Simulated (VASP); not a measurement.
Runs of VASP 6.6.1 on B. The structure is that of space group P6/mmm (No. 191), or close to it. The cells are those of the table. This isn't the form of B at room conditions, which is rhombohedral.

```csv
cell,gap on the mesh (eV),pressure (GPa)
"a = 1.702, b = 1.677, c = 3.635 Å, angles 90.0, 90.0, 120.5°, 1 atom",none,2.9
"a = 1.702, b = 1.690, c = 3.635 Å, angles 90.0, 90.0, 120.2°, 1 atom",none,-0.1
"a = 1.702, b = 1.664, c = 3.635 Å, angles 90.0, 90.0, 120.8°, 1 atom",none,6.2
"a = 1.702, b = 1.741, c = 3.635 Å, angles 90.0, 90.0, 119.3°, 1 atom",none,(a)
```

Alike in all rows: task single point; level LDA; potentials or basis VASP PAW LDA potentials, release 64 (B); no spin polarisation; k mesh 33 × 33 × 14; cutoff (eV) 520; smearing gaussian 0.15 eV.

**Question.** Fill in the values left out.

**Answer.** (a) -10.1.

Caveats: an odd number of electrons without spin polarisation forces a metal; a magnetic or distorted state may lie lower; the stress differs along the axes, from -2 to 11 GPa (at least some runs); the stress differs along the axes, from -2 to 3 GPa (at least some runs); the stress differs along the axes, from -2 to 19 GPa (at least some runs); the stress differs along the axes, from -20 to -1 GPa (at least some runs).

A gap of «none» marks levels without a gap at the run's occupations.

Run times: 4 timed runs behind this (LDA single point) needed 54 to 66 s of wall time each, on one MPI rank of AMD EPYC 9R45 (Zen 5). Launch command: `mpirun -np 1 vasp_std > vasp.out`. The hosts were shared with other jobs.
